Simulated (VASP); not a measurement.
# PaH2 (Fm-3m) in VASP: notebook

The runs below take PaH2 through single point, with PBE+U.

Program: VASP 6.6.1. These are calculated values, not measurements. Logs are shortened: lines on timing, memory, paths and dates and some standing lists are left out, and cuts for length are marked.

**1. The cell of the first run**

The structure is cubic, space group Fm-3m (No. 225). Conventional cell: a = 5.380 Å, b = 5.380 Å, c = 5.380 Å, α = 90.00°, β = 90.00°, γ = 90.00°. Within 3.1 Å of Pa (site symmetry m-3m) lie 8 H at 2.33 Å. Within 3.1 Å of H (site symmetry -43m) lie 4 Pa at 2.33 Å and 6 H at 2.69 Å.

**2. Single point, PBE+U, collinear spin**

The input, INCAR:

```
PREC = Accurate
ENCUT = 500
EDIFF = 1E-6
ISMEAR = 0
SIGMA = 0.05
LREAL = False
LASPH = True
NELM = 200
ALGO = Normal
ISIF = 2
LWAVE = False
LCHARG = False
ISPIN = 2
MAGMOM = 2 -2 0 0 0 0
LORBIT = 11
LMAXMIX = 6
LDAU = True
LDAUTYPE = 2
LDAUL = 3 -1
LDAUU = 3 0
LDAUJ = 0 0
LDAUPRINT = 1
GGA = PE
NBANDS = 28
GGA_COMPAT = False
```

The input, KPOINTS:

```
Automatic mesh
0
Gamma
  10 10 5
```

The input, POSCAR:

```
PaH2
1.0
    0.0000000000      2.6898428305      2.6898428305
    2.6898428305      0.0000000000      2.6898428305
    5.3796856610      5.3796856610      0.0000000000
Pa H
2 4
Direct
    0.0000000000      0.0000000000      0.0000000000
    0.0000000000      0.0000000000      0.5000000000
    0.2500000000      0.2500000000      0.1250000000
    0.7500000000      0.7500000000      0.3750000000
    0.2500000000      0.2500000000      0.6250000000
    0.7500000000      0.7500000000      0.8750000000
```

Potentials or basis: VASP PAW PBE potentials, release 64 (Pa, H).

On the command line:

```
$ cat potpaw_PBE.64/Pa/POTCAR potpaw_PBE.64/H/POTCAR > POTCAR
$ mpirun -np 1 vasp_std > vasp.out
```

OUTCAR:

```text
PREC = Accurate
   ENCUT = 500
   EDIFF = 1E-6
   ISMEAR = 0
   LREAL = False
   LASPH = True
   NELM = 200
   ISIF = 2
   ISPIN = 2
   LORBIT = 11
   GGA = PE

 ion  position               nearest neighbor table
   1  0.000  0.000  0.000-
   2  0.000  0.000  0.500-
   3  0.250  0.250  0.125-
   4  0.750  0.750  0.375-
   5  0.250  0.250  0.625-
   6  0.750  0.750  0.875-

  LATTYP: Found a trigonal (rhomboedric) cell.
 ALAT       =     6.5887424230
 COS(alpha) =     0.8333333333

  Lattice vectors:

 A1 = (   5.3796856610,   2.6898428305,  -2.6898428305)
 A2 = (   2.6898428305,   2.6898428305,  -5.3796856610)
 A3 = (   2.6898428305,   5.3796856610,  -2.6898428305)

Analysis of symmetry for initial positions (statically):
=====================================================================
 Subroutine PRICEL returns following result:

  LATTYP: Found a face centered cubic cell.
 ALAT       =     5.3796856610
[... 12 lines left out ...]
 Subroutine GETGRP returns: Found 12 space group operations
 (whereof 12 operations were pure point group operations)
 out of a pool of 12 trial point group operations.

The static configuration has the point symmetry D_3d.

Analysis of symmetry for dynamics (positions and initial velocities):
=====================================================================
 Subroutine PRICEL returns following result:

  LATTYP: Found a face centered cubic cell.
 ALAT       =     5.3796856610
[... 12 lines left out ...]
 Subroutine GETGRP returns: Found 12 space group operations
 (whereof 12 operations were pure point group operations)
 out of a pool of 12 trial point group operations.

The dynamic configuration has the point symmetry D_3d.

Analysis of structural, dynamic, and magnetic symmetry:
=====================================================================
 Subroutine PRICEL returns following result:

  LATTYP: Found a face centered cubic cell.
[... 260 lines left out ...]
  o =  0.0470  v =  0.0000  0.0000  0.0000  0.0000  0.0000  0.0000  0.0000 -0.4629 -0.0000 -0.3694 -0.1906  0.4821 -0.0121 -0.6167      0.0000  0.0000  0.0000  0.0000  0.0000  0.0000  0.0000  0.0000  0.0000  0.0000  0.0000  0.0000  0.0000  0.0000
  o =  0.0537  v =  0.0000  0.0000  0.0000  0.0000  0.0000  0.0000  0.0000 -0.2731  0.8012 -0.2116 -0.3455 -0.2116 -0.0000  0.2731      0.0000  0.0000  0.0000  0.0000  0.0000  0.0000  0.0000  0.0000  0.0000  0.0000  0.0000  0.0000  0.0000  0.0000
  o =  0.8862  v =  0.0000  0.0000  0.0000  0.0000  0.0000  0.0000  0.0000 -0.3536 -0.0000  0.4564  0.0000 -0.4564 -0.5774 -0.3536      0.0000  0.0000  0.0000  0.0000  0.0000  0.0000  0.0000  0.0000  0.0000  0.0000  0.0000  0.0000  0.0000  0.0000

 number of electron      30.0000005 magnetization      -0.0000000

 Free energy of the ion-electron system (eV)
  ---------------------------------------------------
  ext. energy  EPLUGINS =         0.00000000
  ---------------------------------------------------
  free energy    TOTEN  =       -31.39073096 eV

  energy without entropy =      -31.38673281  energy(sigma->0) =      -31.38873188

 E-fermi :   8.9616     XC(G=0): -10.6923

 val. band max:        8.9410855843   @ k =   0.2000   0.0000   0.0000
 cond. band min:       8.9752069705   @ k =  -0.2000   0.2000   0.0000
 fundamental gap:      0.0341213862
 Fermi energy:         8.9616301502

 spin component 1

 k-point     1 :       0.0000    0.0000    0.0000
  band No.  band energies     occupation
      1     -34.2273      1.00000
      2     -33.6535      1.00000
      3     -11.6086      1.00000
      4     -10.2931      1.00000
      5      -9.9918      1.00000
      6      -9.9917      1.00000
[... 1433 lines left out ...]
     26      11.2027      0.00000
     27      11.2601      0.00000

 [... further k-points ...]

 [bands above 27 left out]

------------------------ aborting loop because EDIFF is reached ----------------------------------------

  FORCE on cell =-STRESS in cart. coord.  units (eV):
  Direction    XX          YY          ZZ          XY          YZ          ZX
  --------------------------------------------------------------------------------------
  -------------------------------------------------------------------------------------
  Total       -0.3957211     -0.3957211     -0.3957211      0.0186787     -0.0186787     -0.0186787
  in kB       -8.1443998     -8.1443998     -8.1443998      0.3844297     -0.3844297     -0.3844297
  external PRESSURE =      -8.1443998 kB  Pullay stress =       0.0000000 kB

 VOLUME and BASIS-vectors are now :
 -----------------------------------------------------------------------------
  energy-cutoff  :      500.00
  volume of cell :       77.85
      direct lattice vectors                 reciprocal lattice vectors
     0.000000000  2.689842830  2.689842830    -0.185884467  0.185884467  0.185884467
     2.689842830  0.000000000  2.689842830     0.185884467 -0.185884467  0.185884467
     5.379685661  5.379685661  0.000000000     0.092942233  0.092942233 -0.092942233

 POSITION                                       TOTAL-FORCE (eV/Angst)
 -----------------------------------------------------------------------------------
      0.00000      0.00000      0.00000         0.000000      0.000000      0.000000
      2.68984      2.68984      0.00000         0.000000      0.000000     -0.000000
      1.34492      1.34492      1.34492        -0.003831     -0.003831      0.003831
      4.03476      4.03476      4.03476         0.003831      0.003831     -0.003831
      4.03476      4.03476      1.34492        -0.003831     -0.003831      0.003831
      6.72461      6.72461      4.03476         0.003831      0.003831     -0.003831
 -----------------------------------------------------------------------------------
    total drift:                                0.000000      0.000000      0.000000

  FREE ENERGIE OF THE ION-ELECTRON SYSTEM (eV)
  ---------------------------------------------------
  free  energy   TOTEN  =       -31.3907309574 eV

  energy  without entropy=      -31.3867328062  energy(sigma->0) =      -31.38873188

 total charge

# of ion       s       p       d       f       tot
--------------------------------------------------
    1        2.137   5.908   1.199   1.217  10.461
    2        2.137   5.908   1.199   1.217  10.461
    3        0.557   0.012   0.000   0.000   0.569
    4        0.557   0.012   0.000   0.000   0.569
    5        0.557   0.012   0.000   0.000   0.569
    6        0.557   0.012   0.000   0.000   0.569
--------------------------------------------------
tot          6.502  11.862   2.399   2.434  23.197

 magnetization (x)

# of ion       s       p       d       f       tot
--------------------------------------------------
    1        0.019   0.025   0.088   0.926   1.057
    2       -0.019  -0.025  -0.088  -0.926  -1.057
    3       -0.005   0.002   0.000   0.000  -0.004
    4        0.005  -0.002   0.000   0.000   0.004
    5        0.005  -0.002   0.000   0.000   0.004
    6       -0.005   0.002   0.000   0.000  -0.004
--------------------------------------------------
tot          0.000   0.000   0.000   0.000   0.000
```

OSZICAR:

```text
N       E                     dE             d eps       ncg     rms          rms(c)
DAV:   1     0.316279418078E+03    0.31628E+03   -0.11406E+04  6496   0.105E+03
DAV:   2     0.219607787968E+02   -0.29432E+03   -0.27890E+03  7248   0.287E+02
DAV:   3    -0.269314608864E+02   -0.48892E+02   -0.46071E+02  8636   0.110E+02
DAV:   4    -0.318220533003E+02   -0.48906E+01   -0.47196E+01 12328   0.359E+01
DAV:   5    -0.319815013074E+02   -0.15945E+00   -0.15856E+00 10148   0.645E+00    0.506E+01
DAV:   6    -0.303848244062E+02    0.15967E+01   -0.79744E+00 10620   0.131E+01    0.325E+01
DAV:   7    -0.306727637217E+02   -0.28794E+00   -0.43652E+00 10992   0.895E+00    0.132E+01
DAV:   8    -0.310324326254E+02   -0.35967E+00   -0.24146E+00 11088   0.105E+01    0.504E+00
DAV:   9    -0.313107521245E+02   -0.27832E+00   -0.34378E-01 10576   0.416E+00    0.234E+00
DAV:  10    -0.313327168902E+02   -0.21965E-01   -0.55612E-02 11280   0.169E+00    0.108E+00
DAV:  11    -0.313788418705E+02   -0.46125E-01   -0.49296E-02 10864   0.132E+00    0.769E-01
DAV:  12    -0.313906036643E+02   -0.11762E-01   -0.22990E-02 10864   0.106E+00    0.248E-01
DAV:  13    -0.313902760963E+02    0.32757E-03   -0.36066E-03 10316   0.499E-01    0.229E-01
DAV:  14    -0.313906815327E+02   -0.40544E-03   -0.54400E-04 11768   0.172E-01    0.108E-01
DAV:  15    -0.313907306175E+02   -0.49085E-04   -0.32641E-04 10700   0.126E-01    0.647E-02
DAV:  16    -0.313907317249E+02   -0.11073E-05   -0.42954E-05 11432   0.393E-02    0.222E-02
DAV:  17    -0.313907309574E+02    0.76750E-06   -0.76201E-06 11392   0.142E-02
   1 F= -.31390731E+02 E0= -.31388732E+02  d E =-.399815E-02  mag=    -0.0000
```

stdout:

```text
POSCAR found type information on POSCAR PaH
 POSCAR found :  2 types and       6 ions
 scaLAPACK will be used
 LDA part: xc-table for (Slater+PW92), standard interpolation
 -----------------------------------------------------------------------------
|                                                                             |
|           W    W    AA    RRRRR   N    N  II  N    N   GGGG   !!!           |
|           W    W   A  A   R    R  NN   N  II  NN   N  G    G  !!!           |
|           W    W  A    A  R    R  N N  N  II  N N  N  G       !!!           |
|           W WW W  AAAAAA  RRRRR   N  N N  II  N  N N  G  GGG   !            |
|           WW  WW  A    A  R   R   N   NN  II  N   NN  G    G                |
|           W    W  A    A  R    R  N    N  II  N    N   GGGG   !!!           |
|                                                                             |
|     Your reciprocal lattice and k-lattice belong to different lattice       |
|     classes:                                                                |
|                                                                             |
|        The reciprocal lattice is rhombohedral (trigonal),                   |
|        whereas your k-lattice is body-centered cubic.                       |
|                                                                             |
|     Results are often still useful ...                                      |
|                                                                             |
 -----------------------------------------------------------------------------

 POSCAR, INCAR and KPOINTS ok, starting setup
 FFT: planning ... GRIDC
 FFT: planning ... GRID_SOFT
 FFT: planning ... GRID
 WAVECAR not read
 entering main loop
```

Run time: 10 min. Hardware: 1 thread of Intel Xeon 8259CL, shared host; peak memory 0.36 GiB.

Results:

* Free energy: -31.3907 eV
* Pressure: -0.8 GPa
* Band gap on the k mesh: zero (filled and empty bands overlap)
* Net moment: 0.00 μB per cell
* Site moments: Pa +1.06, -1.06; H -0.00, +0.00 (each value once) μB
* Valence electrons inside the program's atomic spheres: Pa 10.46; H 0.57

Levels at points of the mesh, in eV from the Fermi level:
Spin up:
```tsv
k point	band 13	band 14	band 15	band 16	band 17	band 18
(0.00, 0.00, 0.00)	-0.78	-0.28	-0.27	-0.27	0.16	0.16
(0.50, 0.00, 0.00)	-3.31	-1.51	-0.23	-0.07	0.36	0.77
```
Spin down:
```csv
k point,band 12,band 13,band 14,band 15,band 16,band 17,band 18,band 19
"(0.00, 0.00, 0.00)",-3.62,-0.78,-0.28,-0.27,-0.27,0.16,0.16,0.44
"(0.50, 0.00, 0.00)",-3.40,-3.31,-1.51,-0.23,-0.07,0.36,0.77,1.02
```

Eigenvalues of the final occupation matrices:
```csv
site,spin,trace,eigenvalues
site 1 f,1,1.08,0.01 0.01 0.03 0.05 0.05 0.05 0.89
site 1 f,2,0.15,0.00 0.00 0.00 0.03 0.03 0.03 0.04
site 2 f,1,0.15,0.00 0.00 0.00 0.03 0.03 0.03 0.04
site 2 f,2,1.08,0.01 0.01 0.03 0.05 0.05 0.05 0.89
```

Caveat: spin-orbit coupling is left out, which moves the levels of the heavy elements; the U is typed as a test and isn't derived for this compound.

**3. Single point, PBE+U, collinear spin**

INCAR is that of step 2.

KPOINTS is that of step 2.

The input, POSCAR:

```
PaH2
1.0
    0.0000000000      2.6898428305      2.6898428305
    5.3796856610      2.6898428305      2.6898428305
    5.3796856610      5.3796856610      0.0000000000
Pa H
2 4
Direct
    0.0000000000      0.0000000000      0.0000000000
    0.0000000000      0.0000000000      0.5000000000
    0.2500000000      0.2500000000      0.0000000000
    0.7500000000      0.7500000000      0.0000000000
    0.2500000000      0.2500000000      0.5000000000
    0.7500000000      0.7500000000      0.5000000000
```

Potentials or basis: VASP PAW PBE potentials, release 64 (Pa, H).

On the command line:

```
$ cat potpaw_PBE.64/Pa/POTCAR potpaw_PBE.64/H/POTCAR > POTCAR
$ mpirun -np 1 vasp_std > vasp.out
```

Wall time 19 min (1 thread of Intel Xeon 8259CL, shared host); peak memory 0.46 GiB.

It converged, with:

| Quantity | Value |
| --- | --- |
| Free energy | -30.7659 eV |
| Pressure | 0.9 GPa |
| Band gap on the k mesh | zero (filled and empty bands overlap) |
| Net moment | 0.00 μB per cell |
| Site moments | Pa +1.28, -1.28; H +0.00 μB |
| Valence electrons inside the program's atomic spheres | Pa 10.49; H 0.57 |

Stress tensor (GPa, compression positive):
```
2.70 0.00 0.00
0.00 0.06 0.00
0.00 0.00 0.06
```

Levels at points of the mesh, in eV from the Fermi level:
Spin up:
| k point | band 13 | band 14 | band 15 | band 16 | band 17 | band 18 |
| --- | --- | --- | --- | --- | --- | --- |
| (0.00, 0.00, 0.00) | -2.87 | 0.28 | 0.28 | 0.30 | 0.30 | 0.37 |
| (0.50, 0.00, 0.00) | -0.09 | 0.13 | 0.32 | 0.36 | 0.38 | 0.66 |
| (0.50, 0.50, 0.00) | -2.94 | -2.88 | -0.04 | -0.04 | 1.66 | 2.11 |
Spin down:
```
           k point  band 11  band 12  band 13  band 14  band 15  band 16  band 17  band 18  band 19  band 20
(0.00, 0.00, 0.00)    -3.55    -2.90    -2.87     0.28     0.28     0.30     0.30     0.37     1.72     1.72
(0.50, 0.00, 0.00)    -3.11    -3.10    -0.09     0.13     0.32     0.36     0.38     0.66     0.95     1.13
(0.50, 0.50, 0.00)    -2.94    -2.94    -2.94    -2.88    -0.04    -0.04     1.66     2.11     2.42     2.47
```

Eigenvalues of the final occupation matrices:
```csv
site,spin,trace,eigenvalues
site 1 f,1,1.26,0.00 0.03 0.03 0.03 0.04 0.56 0.56
site 1 f,2,0.12,0.00 0.00 0.00 0.02 0.02 0.02 0.04
site 2 f,1,0.12,0.00 0.00 0.00 0.02 0.02 0.02 0.04
site 2 f,2,1.26,0.00 0.03 0.03 0.03 0.04 0.56 0.56
```

Caveat: spin-orbit coupling is left out, which moves the levels of the heavy elements; the U is typed as a test and isn't derived for this compound.

The gap in the log of VASP goes by the Fermi energy; the results here count the filled bands.